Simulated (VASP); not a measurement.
# ZnS (F-43m) in VASP: further runs

Runs on ZnS. Level: PBE. Tasks: elastic constants, vibrations by perturbation theory.

Program: VASP 6.6.1. These are calculated values, not measurements. Logs are shortened: lines on timing, memory, paths and dates and some standing lists are left out, and cuts for length are marked.

### Step 1. The cell of the first run

It takes space group F-43m (No. 216, cubic). The conventional cell has a = 5.294 Å, b = 5.294 Å, c = 5.294 Å, α = 90.00°, β = 90.00°, γ = 90.00°. Zn (site symmetry -43m) has 4 S at 2.29 Å within 3.0 Å. Within 3.0 Å of S (site symmetry -43m) lie 4 Zn at 2.29 Å.

### Step 2. Elastic constants, PBE

File INCAR:

```
  PREC = Accurate
  ENCUT = 600
  EDIFF = 1E-8
  ISMEAR = 0
  SIGMA = 0.01
  LREAL = False
  LASPH = True
  NELM = 60
  ALGO = Normal
  ISIF = 3
  LWAVE = False
  LCHARG = False
  GGA = PE
  IBRION = 6
  NFREE = 2
  POTIM = 0.015
  NSW = 1
```

File KPOINTS:

```
Automatic mesh
0
Gamma
  10 10 10
```

File POSCAR:

```
ZnS
1.0
    0.0000000000      2.6469815675      2.6469815675
    2.6469815675      0.0000000000      2.6469815675
    2.6469815675      2.6469815675      0.0000000000
Zn S
1 1
Direct
    0.0000000000      0.0000000000      0.0000000000
    0.7500000000      0.7500000000      0.7500000000
```

Potentials or basis: VASP PAW PBE potentials, release 64 (Zn, S).

Command:

```
> cat potpaw_PBE.64/Zn/POTCAR potpaw_PBE.64/S/POTCAR > POTCAR
> mpirun -np 1 vasp_std > vasp.out
```

OUTCAR:

```text
PREC = Accurate
   ENCUT = 600
   EDIFF = 1E-8
   ISMEAR = 0
   LREAL = False
   LASPH = True
   NELM = 60
   ISIF = 3
   GGA = PE
   IBRION = 6
   NFREE = 2
   POTIM = 0.015
   NSW = 1

 ion  position               nearest neighbor table
   1  0.000  0.000  0.000-   2 2.29   2 2.29   2 2.29   2 2.29
   2  0.750  0.750  0.750-   1 2.29   1 2.29   1 2.29   1 2.29

  LATTYP: Found a face centered cubic cell.
 ALAT       =     5.2939631350

  Lattice vectors:

 A1 = (   0.0000000000,   2.6469815675,   2.6469815675)
 A2 = (   2.6469815675,   0.0000000000,   2.6469815675)
 A3 = (   2.6469815675,   2.6469815675,   0.0000000000)

Analysis of symmetry for initial positions (statically):
=====================================================================
 Subroutine PRICEL returns:
 Original cell was already a primitive cell.

 Routine SETGRP: Setting up the symmetry group for a
 face centered cubic supercell.

 Subroutine GETGRP returns: Found 24 space group operations
 (whereof 24 operations were pure point group operations)
 out of a pool of 48 trial point group operations.

The static configuration has the point symmetry T_d .

Analysis of symmetry for dynamics (positions and initial velocities):
=====================================================================
 Subroutine PRICEL returns:
 Original cell was already a primitive cell.

 Routine SETGRP: Setting up the symmetry group for a
 face centered cubic supercell.

 Subroutine GETGRP returns: Found 24 space group operations
 (whereof 24 operations were pure point group operations)
 out of a pool of 48 trial point group operations.

The dynamic configuration has the point symmetry T_d .

 Subroutine INISYM returns: Found 24 space group operations
 (whereof 24 operations are pure point group operations),
 and found     1 'primitive' translations

----------------------------------------------------------------------------------------

                                     Primitive cell

  volume of cell :      37.0922

  direct lattice vectors                    reciprocal lattice vectors
     0.000000000  2.646981568  2.646981568    -0.188894402  0.188894402  0.188894402
     2.646981568  0.000000000  2.646981568     0.188894402 -0.188894402  0.188894402
     2.646981568  2.646981568  0.000000000     0.188894402  0.188894402 -0.188894402

  length of vectors
     3.743397232  3.743397232  3.743397232     0.327174701  0.327174701  0.327174701

  position of ions in fractional coordinates (direct lattice)
     0.000000000  0.000000000  0.000000000
     0.750000000  0.750000000  0.750000000

  ion indices of the primitive-cell ions
   primitive index   ion index
                 1           1
                 2           2

----------------------------------------------------------------------------------------

 KPOINTS: Automatic mesh

Automatic generation of k-mesh.
 Grid dimensions read from file:
 generate k-points for:   10   10   10

 Generating k-lattice:

  Cartesian coordinates                     Fractional coordinates (reciprocal lattice)
    -0.018889440  0.018889440  0.018889440     0.100000000  0.000000000  0.000000000
     0.018889440 -0.018889440  0.018889440     0.000000000  0.100000000  0.000000000
     0.018889440  0.018889440 -0.018889440     0.000000000  0.000000000  0.100000000

  Length of vectors
     0.032717470  0.032717470  0.032717470

  Shift w.r.t. Gamma in fractional coordinates (k-lattice)
     0.000000000  0.000000000  0.000000000

 Subroutine IBZKPT returns following result:
 ===========================================

 Found     47 irreducible k-points:

 Following reciprocal coordinates:
            Coordinates               Weight
  0.000000  0.000000  0.000000      1.000000
  0.100000  0.000000  0.000000      8.000000
  0.200000  0.000000  0.000000      8.000000
  0.300000  0.000000  0.000000      8.000000
  0.400000  0.000000  0.000000      8.000000
  0.500000  0.000000  0.000000      4.000000
[... 16 lines left out ...]
  0.300000  0.300000  0.000000      6.000000
  0.400000  0.300000  0.000000     24.000000
 [... further k-points ...]
   k-points           NKPTS =     47   k-points in BZ     NKDIM =     47   number of bands    NBANDS=     13
[... 42 lines left out ...]
   GGA     = PE    functional components
   LHFCALC =     F    Hartree Fock is set to
   AEXX    =    0.0000 exact exchange contribution
   IVDW    =     0    specifies the selected vdW correction
   LEPSILON=     F    determine dielectric tensor
   LRPA    =     F    only Hartree local field effects (RPA)
 finite differences with symmetry
 non-spin polarized calculation
 Gauss-broadening in eV      SIGMA  =   0.01
  energy-cutoff  :      600.00
  volume of cell :       37.09
 maximum number of plane-waves:      1266
 NGX is ok and might be reduce to    30
   NGX = 15   NGY = 15   NGZ = 15

--------------------------------------- Ionic step        1  -------------------------------------------

 number of electron      17.9999987 magnetization

 Free energy of the ion-electron system (eV)
  ---------------------------------------------------
  ext. energy  EPLUGINS =         0.00000000
  ---------------------------------------------------
  free energy    TOTEN  =        -6.78309012 eV

  energy without entropy =       -6.78309012  energy(sigma->0) =       -6.78309012

------------------------ aborting loop because EDIFF is reached ----------------------------------------

  FORCE on cell =-STRESS in cart. coord.  units (eV):
  Direction    XX          YY          ZZ          XY          YZ          ZX
  --------------------------------------------------------------------------------------
  -------------------------------------------------------------------------------------
  Total        1.6650120      1.6650120      1.6650120     -0.0000000      0.0000000      0.0000000
  in kB       71.9192608     71.9192608     71.9192608     -0.0000000      0.0000000      0.0000000
  external PRESSURE =      71.9192608 kB  Pullay stress =       0.0000000 kB
[... 89 lines left out ...]
  FREE ENERGIE OF THE ION-ELECTRON SYSTEM (eV)
  ---------------------------------------------------
  free  energy   TOTEN  =        -6.7548455793 eV

  energy  without entropy=       -6.7548455793  energy(sigma->0) =       -6.75484558

[... ionic steps 4 to 14 ...]

--------------------------------------- Ionic step       15  -------------------------------------------

 number of electron      17.9999994 magnetization

------------------------ aborting loop because EDIFF is reached ----------------------------------------
[... 67 lines left out ...]
--------------------------------------- Ionic step       17  -------------------------------------------

 number of electron      17.9999987 magnetization

 Free energy of the ion-electron system (eV)
  ---------------------------------------------------
  ext. energy  EPLUGINS =         0.00000000
  ---------------------------------------------------
  free energy    TOTEN  =        -6.78228105 eV

  energy without entropy =       -6.78228105  energy(sigma->0) =       -6.78228105

 E-fermi :   2.7837     XC(G=0):  -9.9237

 val. band max:        2.7159025510   @ k =   0.0000   0.0000   0.0000
 cond. band min:       5.0947132496   @ k =   0.0000   0.0000   0.0000
 fundamental gap:      2.3788106986
 Fermi energy:         2.7836728051

 k-point     1 :       0.0000    0.0000    0.0000
  band No.  band energies     occupation
      1     -10.8870      2.00000
      2      -3.9161      2.00000
      3      -3.9033      2.00000
      4      -3.8905      2.00000
      5      -3.3290      2.00000
      6      -3.3289      2.00000
      7       2.6913      2.00000
      8       2.7044      2.00000
      9       2.7159      2.00000
     10       5.0947      0.00000
     11       9.0427      0.00000
     12       9.0492      0.00000
     13       9.0573      0.00000
[... 354 lines left out ...]
  band No.  band energies     occupation
      1      -9.8103      2.00000
      2      -3.9668      2.00000
      3      -3.6260      2.00000
      4      -3.6180      2.00000
      5      -3.3068      2.00000
      6      -3.2612      2.00000
      7      -1.1982      2.00000
      8       0.5065      2.00000
      9       0.7475      2.00000
     10       6.6675      0.00000
     11       7.4713      0.00000
     12      11.6854      0.00000
     13      12.6009      0.00000

 [... further k-points ...]

------------------------ aborting loop because EDIFF is reached ----------------------------------------

  FORCE on cell =-STRESS in cart. coord.  units (eV):
  Direction    XX          YY          ZZ          XY          YZ          ZX
  --------------------------------------------------------------------------------------
  -------------------------------------------------------------------------------------
  Total        1.6655484      1.6682159      1.6682159      0.0000000     -0.1226539      0.0000000
  in kB       71.9424302     72.0576497     72.0576497      0.0000000     -5.2979645      0.0000000
  external PRESSURE =      72.0192432 kB  Pullay stress =       0.0000000 kB
[... 17 lines left out ...]
  FREE ENERGIE OF THE ION-ELECTRON SYSTEM (eV)
  ---------------------------------------------------
  free  energy   TOTEN  =        -6.7822810512 eV

  energy  without entropy=       -6.7822810512  energy(sigma->0) =       -6.78228105

 INTERNAL STRAIN TENSORS FROM STRAINED CELLS
 ============================================

 INTERNAL STRAIN TENSOR FOR ION    1 for displacements in x,y,z  (eV/Angst):
          X           Y           Z          XY          YZ          ZX
  --------------------------------------------------------------------------------
  x     0.00000    -0.00000    -0.00000    -0.00000    -8.17971    -0.00000
  y     0.00000    -0.00000    -0.00000    -0.00000     0.00000    -8.18098
  z     0.00000    -0.00000     0.00000    -8.17918    -0.00000     0.00000

 INTERNAL STRAIN TENSORS FROM DISPLACED ATOMS
 ============================================

 INTERNAL STRAIN TENSOR FOR ION    1 for displacements in x,y,z  (eV/Angst):
          X           Y           Z          XY          YZ          ZX
  --------------------------------------------------------------------------------
  x     0.00000     0.00000     0.00000     0.00000    -8.17512     0.00000
  y     0.00000    -0.00000     0.00000     0.00000     0.00000    -8.17512
  z     0.00000     0.00000     0.00000    -8.17512     0.00000     0.00000

 INTERNAL STRAIN TENSOR FOR ION    2 for displacements in x,y,z  (eV/Angst):
          X           Y           Z          XY          YZ          ZX
  --------------------------------------------------------------------------------
  x     0.00000     0.00000     0.00000     0.00000     8.17699     0.00000
  y    -0.00000    -0.00000    -0.00000     0.00000     0.00000     8.17699
  z     0.00000     0.00000     0.00000     8.17699     0.00000     0.00000

 Eigenvectors and eigenvalues of the dynamical matrix
 ----------------------------------------------------

   1 f  =    9.032755 THz    56.754473 2PiTHz  301.300274 cm-1    37.356456 meV
             X         Y         Z           dx          dy          dz
      0.000000  0.000000  0.000000     0.000000    0.000000   -0.572696
      3.970472  3.970472  3.970472     0.000000    0.000000    0.819768
[... 21 lines left out ...]
   6 f/i=    0.010096 THz     0.063437 2PiTHz    0.336777 cm-1     0.041755 meV
             X         Y         Z           dx          dy          dz
      0.000000  0.000000  0.000000    -0.237349   -0.667097    0.413118
      3.970472  3.970472  3.970472    -0.165814   -0.466039    0.288607

--------------------------------------------------------------------------------------------------------

 ELASTIC MODULI CONTR FROM IONIC RELAXATION (kBar)
 Direction    XX          YY          ZZ          XY          YZ          ZX
 --------------------------------------------------------------------------------
 XX          -0.0000      0.0000      0.0000     -0.0000      0.0000      0.0000
 YY           0.0000     -0.0000      0.0000     -0.0000     -0.0000     -0.0000
 ZZ           0.0000      0.0000     -0.0000      0.0000     -0.0000      0.0000
 XY          -0.0000     -0.0000      0.0000   -402.3291      0.0000      0.0000
 YZ           0.0000     -0.0000     -0.0000      0.0000   -402.3291      0.0000
 ZX           0.0000     -0.0000      0.0000      0.0000      0.0000   -402.3291
 --------------------------------------------------------------------------------

 TOTAL ELASTIC MODULI (kBar)
 Direction    XX          YY          ZZ          XY          YZ          ZX
 --------------------------------------------------------------------------------
 XX        1174.8748    802.8094    802.8094     -0.0000      0.0000      0.0000
 YY         802.8094   1174.8748    802.8094      0.0000     -0.0000      0.0000
 ZZ         802.8094    802.8094   1174.8748      0.0000      0.0000     -0.0000
 XY          -0.0000      0.0000      0.0000    465.2053      0.0000     -0.0000
 YZ           0.0000     -0.0000      0.0000      0.0000    465.2053     -0.0000
 ZX           0.0000      0.0000     -0.0000     -0.0000     -0.0000    465.2053
 --------------------------------------------------------------------------------
```

It took 37 min on 1 thread of Intel Xeon 8259CL, shared host; peak memory 0.41 GiB.

What came out:

| Quantity | Value |
| --- | --- |
| Elastic constants C11, C12, C44 | 125, 87, 47 GPa |
| Voigt bulk modulus | 100 GPa |
| Highest phonon frequency at Γ, LO-TO splitting left out | 301 cm⁻¹ |

Phonon frequencies in cm⁻¹ (negative: imaginary):
```csv
q point,frequencies
"(0.000, 0.000, 0.000)",0 0 0 301 301 301
```

Elastic tensor in Voigt notation (GPa, in the Cartesian axes of the cell as first typed):
```
125  87  87   0   0   0
 87 125  87   0   0   0
 87  87 125   0   0   0
  0   0   0  47   0   0
  0   0   0   0  47   0
  0   0   0   0   0  47
```

Clamped-ion elastic tensor (GPa):
```
125  87  87   0   0   0
 87 125  87   0   0   0
 87  87 125   0   0   0
  0   0   0  87   0   0
  0   0   0   0  87   0
  0   0   0   0   0  87
```

On the elastic constants: the cell is under a pressure of 7.2 GPa, the mean of the first three numbers on OUTCAR's first "in kB" line. VASP's IBRION = 6 tables leave the pressure out of the nine constants of the upper-left block (C11, C12, …, C33). This is a convention, and it matters only for a stressed cell: the moduli and the test of stability need the slopes of stress against strain, which include it. So 7.2 GPa was added to those nine, and the others, such as C44, are unchanged. That makes C11 125 GPa in place of 117, and the Voigt bulk modulus 100 GPa in place of 93. The table in the OUTCAR excerpt is as VASP printed it.

Caveat: the cell is under stress, which shifts elastic constants.

(Part 1 of 2 ends here.)
